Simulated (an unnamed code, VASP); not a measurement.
# Two plane-wave programs on Sn3Te2O

```
Sn Te O
1.0
     3.36354    1.94194    3.87639
    -3.36354    1.94194    3.87639
     0.00000   -3.88388    3.87639
Sn Te O
3 2 1
Direct
  0.00000 0.50000 0.50000
  0.50000 0.00000 0.50000
  0.50000 0.50000 0.00000
  0.87183 0.87183 0.87183
  0.12817 0.12817 0.12817
  0.50000 0.50000 0.50000
```

Change from the starting cell: species swapped into the Li2ZnCu3 type (R-3m, No. 166).

Alike in both runs: functional PBE; k mesh 3 × 3 × 3; occupations gaussian, width 0.1 eV; no spin polarisation.

The unnamed code relaxed the structure, and its values are those at the end. VASP's run is a single point on that final structure, the one shown.

```csv
,VASP,unnamed code
version,VASP 6.6.1,unnamed code
potentials or method,"VASP PAW PBE potentials, release 64 (Sn_d, Te, O)","scalar-relativistic, plane waves, PAW"
plane-wave cutoff (eV),520,420
valence electrons in the cell,60,80
```

|  | VASP | unnamed code | unnamed code less VASP |
| --- | --- | --- | --- |
| gap on the k mesh at the Fermi level (eV) | none | none | - |
| pressure (GPa) | 0.0 | 0.1 | +0.05 |

A gap of «none» marks a metal or a gap that the smearing closes. With one functional, cell and mesh, what is left measures potentials, basis and numerics. VASP's potentials hold 60 valence electrons a cell and the unnamed code's 80, so a difference there can come from the potentials and not from the codes.

The k mesh is coarse, so the values compare programs but aren't converged. Neither program's run includes spin-orbit coupling.

How long it took:

- unnamed code: 91 s of wall time on 1 thread of an Intel Xeon at 2.5 GHz (Skylake/Cascade Lake), started by `dft run input.yaml --threads 1 --pin off --max-ram 2560MiB --backend cpu --events-out ev --progress --plain --runs-dir out`.

Each run was timed once on a host shared with other jobs, which can slow it. The unnamed code's time covers its whole relaxation, of 11 steps. The unnamed code was a development build. These times show the scale of the cost.
